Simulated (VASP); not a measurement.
Input of a VASP 6.6.1 run:

Contents of INCAR:

```
ALGO = Normal
EDIFF = 1E-6
ENCUT = 500
GGA = PE
GGA_COMPAT = False
ISIF = 2
ISMEAR = 0
LASPH = True
LCHARG = False
LREAL = False
LWAVE = False
NBANDS = 24
NELM = 120
PREC = Accurate
SIGMA = 0.15
```

Contents of KPOINTS:

```
k-points
0
Gamma
  3 3 3
```

POSCAR

```
PdPtSe2
1.0
    3.2584131971     -3.3509146436     -0.5515724002
    3.2584131971      3.3509146436     -0.5515724002
   -2.0639285007      0.0000000000      4.8849419966
Pd Pt Se
1 1 2
Direct
    0.0108306694      0.0108306694     -0.1191520776
    0.3252320432      0.3252320432      0.4720977845
    0.9123290615      0.4199052259      0.6704256315
    0.4199052259      0.9123290615      0.6704256315
```

Potentials or basis: VASP PAW PBE potentials, release 64 (Pd, Pt, Se).

The run is started by

```sh
$ cat potpaw_PBE.64/Pd/POTCAR potpaw_PBE.64/Pt/POTCAR potpaw_PBE.64/Se/POTCAR > POTCAR
$ mpirun -np 1 vasp_std > vasp.out
```

Task: What does it give for the pressure?

Result: -0.3 GPa.

Task: Estimate the band gap on the k mesh.

Result: Zero (bands 16 and 17 overlap by 0.40 eV).

Task: Estimate the largest force.

Result: 0.052 eV/Å.

Forces on the atoms (eV/Å):
```
Pd  -0.003  0.000 -0.041
Pt   0.036  0.000  0.038
Se  -0.017  0.014  0.001
Se  -0.017 -0.014  0.001
```

Caveat: the k points lie up to 0.49 Å⁻¹ apart; spin-orbit coupling is left out, which moves the levels of the heavy elements.

Run time: the PBE single point behind this (4 atoms in its input) took 40 s of wall time on one MPI rank of Intel Xeon 8481C. The host was shared with other jobs, which can slow a run.
